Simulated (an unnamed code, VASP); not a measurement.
Two plane-wave programs on Si

```
Si
1.0
     0.02589    2.72078    2.72078
     2.72078    0.02589    2.72078
     2.72078    2.72078    0.02589
Si
2
Direct
  0.00061 0.00061 0.00061
  0.24939 0.24939 0.24939
```

Change from the starting cell: epitaxial_111 strain -1.0%.

Alike in both runs: task single point; functional r2SCAN; k mesh 8 × 8 × 8; no spin polarisation.

|  | VASP | unnamed code |
| --- | --- | --- |
| version | VASP 6.6.1 | unnamed code |
| potentials or method | VASP PAW PBE potentials, release 64 (Si) | plane waves, PAW |
| plane-wave cutoff (eV) | 520 | 500 |
| occupations | gaussian, width 0.01 eV | fixed |
| valence electrons in the cell | 8 | 8 |

```tsv
	VASP	unnamed code	unnamed code less VASP
gap on the k mesh at the Fermi level (eV)	0.75	0.73	-0.015
pressure (GPa)	1.4	1.6	+0.24
traceless stress, the component that is largest in VASP (GPa)	-0.80	-0.79	+0.008
```

VASP's potentials were made for PBE, not for r2SCAN.

Cost of the runs:

|  | VASP | unnamed code |
| --- | --- | --- |
| wall time | not given | 1.8 s |
| run on | 1 core | 2 threads |
| processor | Intel Xeon Platinum 8124M (Skylake/Cascade Lake) | AMD EPYC 7R13 (Zen 3) |
| launch command | `mpirun -np 1 vasp_std > vasp.out` | `dft run input.yaml --threads 2 --pin off --max-ram 20275MiB --backend cpu --events-out ev --progress --plain --runs-dir out` |

Each run was timed once on a shared host, so it is rough. A time includes anything else that the run computed. The unnamed code was a development build.
